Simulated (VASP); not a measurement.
# Tl2Zn (Fm-3m) in VASP: a series of runs

The runs below take Tl2Zn through single point, relaxation of cell and atoms, with PBE.

All numbers are computed with VASP 6.6.1; they aren't measurements. Logs are shortened: lines on timing, memory, paths and dates and some standing lists are left out, and cuts for length are marked.

### 1 The cell of the first run

It takes space group Fm-3m (No. 225, cubic). The conventional cell has a = 7.024 Å, b = 7.024 Å, c = 7.024 Å, α = 90.00°, β = 90.00°, γ = 90.00°. Within 4.0 Å of Zn (site symmetry m-3m) lie 8 Tl at 3.04 Å. Tl (site symmetry -43m) has 4 Zn at 3.04 Å and 6 Tl at 3.51 Å within 4.0 Å.

The cell was generated, and may not be a known phase.

### 2 Single point, PBE

INCAR reads:

```
ALGO = Normal
EDIFF = 1E-6
ENCUT = 500
GGA = PE
GGA_COMPAT = False
ISIF = 2
ISMEAR = 0
LASPH = True
LCHARG = False
LREAL = False
LWAVE = False
NBANDS = 26
NELM = 120
PREC = Accurate
SIGMA = 0.2
```

KPOINTS reads:

```
k-points
0
Gamma
  5 5 5
```

POSCAR reads:

```
Tl2Zn
1.0
    0.0000000000      3.5119224268      3.5119224268
    3.5119224268      0.0000000000      3.5119224268
    3.5119224268      3.5119224268      0.0000000000
Zn Tl
1 2
Direct
    0.0000000000      0.0000000000      0.0000000000
    0.2500000000      0.2500000000      0.2500000000
    0.7500000000      0.7500000000      0.7500000000
```

Potentials or basis: VASP PAW PBE potentials, release 64 (Zn, Tl_d).

Command:

```sh
$ cat potpaw_PBE.64/Zn/POTCAR potpaw_PBE.64/Tl_d/POTCAR > POTCAR
$ mpirun -np 1 vasp_std > vasp.out
```

OUTCAR:

```text
EDIFF = 1E-6
   ENCUT = 500
   GGA = PE
   ISIF = 2
   ISMEAR = 0
   LASPH = True
   LREAL = False
   NELM = 120
   PREC = Accurate

 ion  position               nearest neighbor table
   1  0.000  0.000  0.000-   3 3.04   3 3.04   3 3.04   2 3.04   3 3.04   2 3.04   2 3.04   2 3.04

   2  0.250  0.250  0.250-   1 3.04   1 3.04   1 3.04   1 3.04   3 3.51   3 3.51   3 3.51   3 3.51
                             3 3.51   3 3.51
   3  0.750  0.750  0.750-   1 3.04   1 3.04   1 3.04   1 3.04   2 3.51   2 3.51   2 3.51   2 3.51
                             2 3.51   2 3.51

  LATTYP: Found a face centered cubic cell.
 ALAT       =     7.0238448536

  Lattice vectors:

 A1 = (   0.0000000000,   3.5119224268,   3.5119224268)
 A2 = (   3.5119224268,   0.0000000000,   3.5119224268)
 A3 = (   3.5119224268,   3.5119224268,   0.0000000000)

Analysis of symmetry for initial positions (statically):
=====================================================================
 Subroutine PRICEL returns:
 Original cell was already a primitive cell.

 Routine SETGRP: Setting up the symmetry group for a
 face centered cubic supercell.

 Subroutine GETGRP returns: Found 48 space group operations
 (whereof 48 operations were pure point group operations)
 out of a pool of 48 trial point group operations.

The static configuration has the point symmetry O_h .

Analysis of symmetry for dynamics (positions and initial velocities):
=====================================================================
 Subroutine PRICEL returns:
 Original cell was already a primitive cell.

 Routine SETGRP: Setting up the symmetry group for a
 face centered cubic supercell.

 Subroutine GETGRP returns: Found 48 space group operations
 (whereof 48 operations were pure point group operations)
 out of a pool of 48 trial point group operations.

The dynamic configuration has the point symmetry O_h .

 Subroutine INISYM returns: Found 48 space group operations
 (whereof 48 operations are pure point group operations),
 and found     1 'primitive' translations

----------------------------------------------------------------------------------------

                                     Primitive cell

  volume of cell :      86.6293

  direct lattice vectors                    reciprocal lattice vectors
     0.000000000  3.511922427  3.511922427    -0.142372165  0.142372165  0.142372165
     3.511922427  0.000000000  3.511922427     0.142372165 -0.142372165  0.142372165
     3.511922427  3.511922427  0.000000000     0.142372165  0.142372165 -0.142372165

  length of vectors
     4.966608326  4.966608326  4.966608326     0.246595824  0.246595824  0.246595824

  position of ions in fractional coordinates (direct lattice)
     0.000000000  0.000000000  0.000000000
     0.250000000  0.250000000  0.250000000
     0.750000000  0.750000000  0.750000000

  ion indices of the primitive-cell ions
   primitive index   ion index
                 1           1
                 2           2
                 3           3

----------------------------------------------------------------------------------------

 KPOINTS: k-points

Automatic generation of k-mesh.
 Grid dimensions read from file:
 generate k-points for:    5    5    5

 Generating k-lattice:

  Cartesian coordinates                     Fractional coordinates (reciprocal lattice)
    -0.028474433  0.028474433  0.028474433     0.200000000  0.000000000  0.000000000
     0.028474433 -0.028474433  0.028474433     0.000000000  0.200000000  0.000000000
     0.028474433  0.028474433 -0.028474433     0.000000000  0.000000000  0.200000000

  Length of vectors
     0.049319165  0.049319165  0.049319165

  Shift w.r.t. Gamma in fractional coordinates (k-lattice)
     0.000000000  0.000000000  0.000000000

 Subroutine IBZKPT returns following result:
 ===========================================

 Found     10 irreducible k-points:

 Following reciprocal coordinates:
            Coordinates               Weight
  0.000000  0.000000  0.000000      1.000000
  0.200000  0.000000  0.000000      8.000000
  0.400000  0.000000  0.000000      8.000000
  0.200000  0.200000  0.000000      6.000000
  0.400000  0.200000  0.000000     24.000000
 -0.400000  0.200000  0.000000     24.000000
 -0.200000  0.200000  0.000000     12.000000
  0.400000  0.400000  0.000000      6.000000
 -0.400000  0.400000  0.000000     12.000000
 -0.400000  0.400000  0.200000     24.000000
   k-points           NKPTS =     10   k-points in BZ     NKDIM =     10   number of bands    NBANDS=     26
   number of dos      NEDOS =    301   number of ions     NIONS =      3
   total plane-waves  NPLWV =  46656
   dimension x,y,z NGX =    36 NGY =   36 NGZ =   36
   dimension x,y,z NGXF=    72 NGYF=   72 NGZF=   72
   ions per type =               1   2
   NGX,Y,Z   is equivalent  to a cutoff of  12.05, 12.05, 12.05 a.u.
   NGXF,Y,Z  is equivalent  to a cutoff of  24.10, 24.10, 24.10 a.u.
 SYSTEM =  unknown system
   PREC   = accura    normal or accurate (medium, high low for compatibility)
   ISTART =      0    job   : 0-new  1-cont  2-samecut
   ICHARG =      2    charge: 1-file 2-atom 10-const
   ISPIN  =      1    spin polarized calculation?
   LNONCOLLINEAR =      F non collinear calculations
   LSORBIT =      F    spin-orbit coupling
   LASPH  =      T    aspherical Exc in radial PAW
   ENCUT  =  500.0 eV  36.75 Ry    6.06 a.u.   9.06  9.06  9.06*2*pi/ulx,y,z
   NELM   =    120;   NELMIN=  2; NELMDL= -5     # of ELM steps
   EDIFF  = 0.1E-05   stopping-criterion for ELM
   LREAL  =      F    real-space projection
   EDIFFG = 0.1E-04   stopping-criterion for IOM
   NSW    =      0    number of steps for IOM
   IBRION =     -1    ionic relax: 0-MD 1-quasi-New 2-CG
   NFREE  =      0    steps in history (QN), initial steepest desc. (CG)
   ISIF   =      2    stress and relaxation
   ISYM   =      2    0-nonsym 1-usesym 2-fastsym
   POTIM  = 0.5000    time-step for ionic-motion
   TEBEG  =    0.0;   TEEND  =   0.0 temperature during run
   PSTRESS=    0.0 pullay stress
   NELECT =      38.0000    total number of electrons
   NUPDOWN=      -1.0000    fix difference up-down
   EMIN   =  10.00;   EMAX   =-10.00  energy-range for DOS
   EFERMI =   0.00;   METHOD = LEGACY
   ISMEAR =     0;   SIGMA  =   0.20  broadening in eV -4-tet -1-fermi 0-gaus
   EFERMI_NEDOS =   21; number of points for ismear=-14 and -15
   IALGO  =     38    algorithm
   IMIX   =      4    mixing-type and parameters
     AMIX     =   0.40;   BMIX     =  1.00
     AMIX_MAG =   1.60;   BMIX_MAG =  1.00
  volume/ion in A,a.u.               =      28.88       194.87
  Fermi-wavevector in a.u.,A,eV,Ry     =   1.243888  2.350607 21.051699  1.547256
  Thomas-Fermi vector in A             =   2.378179
   LORBIT       =      0    0 simple, 1 ext, 2 COOP (PROOUT), +10 PAW based schemes
   GGA     = PE    functional components
   LHFCALC =     F    Hartree Fock is set to
   AEXX    =    0.0000 exact exchange contribution
   IVDW    =     0    specifies the selected vdW correction
   LEPSILON=     F    determine dielectric tensor
   LRPA    =     F    only Hartree local field effects (RPA)
 non-spin polarized calculation
 Gauss-broadening in eV      SIGMA  =   0.20
  energy-cutoff  :      500.00
  volume of cell :       86.63
 maximum number of plane-waves:      2210
   NGX = 19   NGY = 19   NGZ = 19

 number of electron      37.9999993 magnetization

 Free energy of the ion-electron system (eV)
  ---------------------------------------------------
  ext. energy  EPLUGINS =         0.00000000
  ---------------------------------------------------
  free energy    TOTEN  =        -5.08582563 eV

  energy without entropy =       -5.01733514  energy(sigma->0) =       -5.05158038

 E-fermi :   4.1285     XC(G=0):  -9.4746

 val. band max:        4.1167335404   @ k =  -0.4000   0.2000   0.0000
 cond. band min:       4.2372223934   @ k =  -0.4000   0.2000   0.0000
 fundamental gap:      0.1204888530
 Fermi energy:         4.1285288337

 k-point     1 :       0.0000    0.0000    0.0000
  band No.  band energies     occupation
      1      -7.5001      2.00000
      2      -7.5001      2.00000
      3      -7.3605      2.00000
      4      -7.3605      2.00000
      5      -7.3605      2.00000
      6      -7.0222      2.00000
[... 18 lines left out ...]
     25       9.9151      0.00000
     26       9.9151      0.00000

 k-point     2 :       0.2000    0.0000    0.0000
  band No.  band energies     occupation
      1      -7.4411      2.00000
      2      -7.4411      2.00000
      3      -7.3424      2.00000
      4      -7.3241      2.00000
      5      -7.3241      2.00000
      6      -7.0498      2.00000
[... 18 lines left out ...]
     25       9.8924      0.00000
     26       9.8924      0.00000

 k-point     3 :       0.4000    0.0000    0.0000
  band No.  band energies     occupation
      1      -7.2840      2.00000
      2      -7.2840      2.00000
      3      -7.2760      2.00000
      4      -7.2322      2.00000
      5      -7.2322      2.00000
      6      -7.1316      2.00000
[... 18 lines left out ...]
     25      11.3810      0.00000
     26      11.3810      0.00000

 k-point     4 :       0.2000    0.2000    0.0000
  band No.  band energies     occupation
      1      -7.4850      2.00000
      2      -7.3884      2.00000
      3      -7.3772      2.00000
      4      -7.2926      2.00000
      5      -7.2926      2.00000
      6      -7.0718      2.00000
[... 18 lines left out ...]
     25       9.0825      0.00000
     26      11.1264      0.00000
[... 90 lines left out ...]
      1      -7.4603      2.00000
      2      -7.4285      2.00000
      3      -7.2687      2.00000
      4      -7.1985      2.00000
      5      -7.1789      2.00000
      6      -7.1789      2.00000
[... 18 lines left out ...]
     25      11.8932      0.00000
     26      13.1343      0.00000

 k-point     9 :      -0.4000    0.4000    0.0000
  band No.  band energies     occupation
      1      -7.4038      2.00000
      2      -7.3913      2.00000
      3      -7.3282      2.00000
      4      -7.1942      2.00000
      5      -7.1838      2.00000
      6      -7.1452      2.00000
[... 18 lines left out ...]
     25      11.7122      0.00000
     26      12.4949      0.00000

 k-point    10 :      -0.4000    0.4000    0.2000
  band No.  band energies     occupation
      1      -7.3873      2.00000
      2      -7.3503      2.00000
      3      -7.2998      2.00000
      4      -7.2374      2.00000
      5      -7.1816      2.00000
      6      -7.1497      2.00000
[... 18 lines left out ...]
     25      11.3355      0.00000
     26      12.0390      0.00000

------------------------ aborting loop because EDIFF is reached ----------------------------------------

  FORCE on cell =-STRESS in cart. coord.  units (eV):
  Direction    XX          YY          ZZ          XY          YZ          ZX
  --------------------------------------------------------------------------------------
  -------------------------------------------------------------------------------------
  Total       -0.0346423     -0.0346423     -0.0346423      0.0000000     -0.0000000      0.0000000
  in kB       -0.6406965     -0.6406965     -0.6406965      0.0000000     -0.0000000      0.0000000
  external PRESSURE =      -0.6406965 kB  Pullay stress =       0.0000000 kB

 VOLUME and BASIS-vectors are now :
 -----------------------------------------------------------------------------
  energy-cutoff  :      500.00
  volume of cell :       86.63
      direct lattice vectors                 reciprocal lattice vectors
     0.000000000  3.511922427  3.511922427    -0.142372165  0.142372165  0.142372165
     3.511922427  0.000000000  3.511922427     0.142372165 -0.142372165  0.142372165
     3.511922427  3.511922427  0.000000000     0.142372165  0.142372165 -0.142372165

 POSITION                                       TOTAL-FORCE (eV/Angst)
 -----------------------------------------------------------------------------------
      0.00000      0.00000      0.00000         0.000000     -0.000000     -0.000000
      1.75596      1.75596      1.75596         0.000000      0.000000     -0.000000
      5.26788      5.26788      5.26788        -0.000000     -0.000000      0.000000
 -----------------------------------------------------------------------------------
    total drift:                                0.000000      0.000000      0.000000

  FREE ENERGIE OF THE ION-ELECTRON SYSTEM (eV)
  ---------------------------------------------------
  free  energy   TOTEN  =        -5.0858256264 eV

  energy  without entropy=       -5.0173351354  energy(sigma->0) =       -5.05158038
```

It took 18 s on 1 thread of Intel Xeon Platinum 8375C at 2.90GHz (Ice Lake), shared host; peak memory 0.21 GiB.

Results:

```yaml
Free_energy: -5.0858 eV
Pressure: -0.1 GPa
Band_gap_on_the_k_mesh: zero (bands 19 and 20 overlap by 2.65 eV)
```

Levels at points of the mesh, in eV from the Fermi level:
```csv
k point,band 15,band 16,band 17,band 18,band 19,band 20,band 21,band 22,band 23,band 24
"(0.00, 0.00, 0.00)",-6.93,-6.93,-2.63,1.40,1.42,1.42,1.42,2.77,2.77,2.77
```

Caveat: spin-orbit coupling is left out, which moves the levels of the heavy elements.

### 3 Single point, PBE

This run uses another cell than the first one, of 29.03 Å³/atom.

INCAR reads:

```
PREC     = Accurate       # precision mode
ENCUT    = 500            # plane-wave cutoff, eV
EDIFF    = 1E-6           # SCF threshold, eV
ISMEAR   = 0              # smearing method
SIGMA    = 0.2            # smearing width, eV
LREAL    = False          # projectors in reciprocal space
LASPH    = True           # aspherical terms in the spheres
NELM     = 120            # most SCF steps
ALGO     = Normal         # electronic algorithm
ISIF     = 2              # what is computed and relaxed
LWAVE    = False          # write WAVECAR
LCHARG   = False          # write CHGCAR
GGA      = PE             # functional
NBANDS   = 26             # bands
GGA_COMPAT= False
```

KPOINTS reads:

```
regular mesh
0
Gamma
  5 5 5
```

POSCAR reads:

```
Tl2Zn
1.0
    0.0000000000      3.5182972100      3.5182972100
    3.5182972100      0.0000000000      3.5182972100
    3.5182972100      3.5182972100      0.0000000000
Zn Tl
1 2
Direct
    0.5000000000      0.5000000000      0.5000000000
    0.2500000000      0.2500000000      0.2500000000
    0.7500000000      0.7500000000      0.7500000000
```

Potentials or basis: VASP PAW PBE potentials, release 64 (Zn, Tl_d).

Command:

```sh
$ cat potpaw_PBE.64/Zn/POTCAR potpaw_PBE.64/Tl_d/POTCAR > POTCAR
$ mpirun -np 1 vasp_std > vasp.out
```

Run time: 19 s. Hardware: 1 thread of Intel Xeon Platinum 8375C at 2.90GHz (Ice Lake), shared host; peak memory 0.21 GiB.

The run converged. Its results:

- Free energy: -5.0857 eV
- Pressure: -0.2 GPa
- Band gap on the k mesh: zero (bands 19 and 20 overlap by 2.63 eV)

Levels at points of the mesh, in eV from the Fermi level:
```tsv
k point	band 17	band 18	band 19	band 20	band 21	band 22
(0.00, 0.00, 0.00)	-2.65	1.37	1.42	1.42	1.42	2.76
```

Caveat: spin-orbit coupling is left out, which moves the levels of the heavy elements.

### 4 Relaxation of cell and atoms, PBE

This run uses another cell than the first one, of 29.03 Å³/atom.

INCAR reads:

```
SYSTEM = Tl2Zn
ALGO     = Normal         ! electronic algorithm
EDIFF    = 1E-7           ! SCF threshold, eV
EDIFFG   = -0.08          ! ionic threshold
ENCUT    = 500            ! plane-wave cutoff, eV
GGA      = PE             ! functional
GGA_COMPAT= .False.      
IBRION   = 2              ! ionic algorithm
ISIF     = 3              ! what is computed and relaxed
ISMEAR   = 0              ! smearing method
LASPH    = .True.         ! aspherical terms in the spheres
LCHARG   = .False.        ! write CHGCAR
LREAL    = .False.        ! projectors in reciprocal space
LWAVE    = .False.        ! write WAVECAR
NELM     = 120            ! most SCF steps
NELMIN   = 4            
NSW      = 36             ! ionic steps
PREC     = Accurate       ! precision mode
SIGMA    = 0.2            ! smearing width, eV
```

KPOINTS reads:

```
k-points
0
Gamma
  5 5 5
  0 0 0
```

POSCAR is that of step 3.

Command:

```sh
$ cat potpaw_PBE.64/Zn/POTCAR potpaw_PBE.64/Tl_d/POTCAR > POTCAR
$ mpirun -np 1 vasp_std > vasp.out
```

Wall time 20 s (1 thread of Intel Xeon (Emerald Rapids), shared host); peak memory 0.21 GiB.

The run converged. Its results:

- Free energy: -5.0857 eV
- Pressure after relaxing: -0.2 GPa
- Band gap on the k mesh: zero (bands 19 and 20 overlap by 2.63 eV)

Final structure:
```
Zn Tl
1.0
     0.00000    3.51830    3.51830
     3.51830    0.00000    3.51830
     3.51830    3.51830    0.00000
Zn Tl
1 2
Direct
  0.50000 0.50000 0.50000
  0.25000 0.25000 0.25000
  0.75000 0.75000 0.75000
```

Levels at points of the mesh, in eV from the Fermi level:
| k point | band 16 | band 17 | band 18 | band 19 | band 20 | band 21 | band 22 | band 23 |
| --- | --- | --- | --- | --- | --- | --- | --- | --- |
| (0.00, 0.00, 0.00) | -6.93 | -2.65 | 1.37 | 1.42 | 1.42 | 1.42 | 2.76 | 2.76 |

Caveat: the relaxation stopped at its first step, so nothing moved; spin-orbit coupling is left out, which moves the levels of the heavy elements.

### 5 The runs side by side

| task | cell | gap on the mesh (eV) | pressure (GPa) |
| --- | --- | --- | --- |
| single point | a = 4.967 Å, angles 60.0°, 3 atoms | none | -0.1 |
| single point | a = 4.976 Å, angles 60.0°, 3 atoms | none | -0.2 |
| relaxation of cell and atoms | relaxed from a = 4.976 Å, angles 60.0°, 3 atoms | none | -0.2 |

Alike in all rows: level PBE; potentials or basis VASP PAW PBE potentials, release 64 (Zn, Tl_d); no spin polarisation; k mesh 5 × 5 × 5; cutoff (eV) 500; smearing gaussian 0.2 eV.

Caveats: spin-orbit coupling is left out, which moves the levels of the heavy elements; the relaxation stopped at its first step, so nothing moved (at least some runs).

Total energies depend on the potentials used, so only differences within one code and one set of settings carry meaning.

The gap in the log of VASP goes by the Fermi energy; the results here count the filled bands.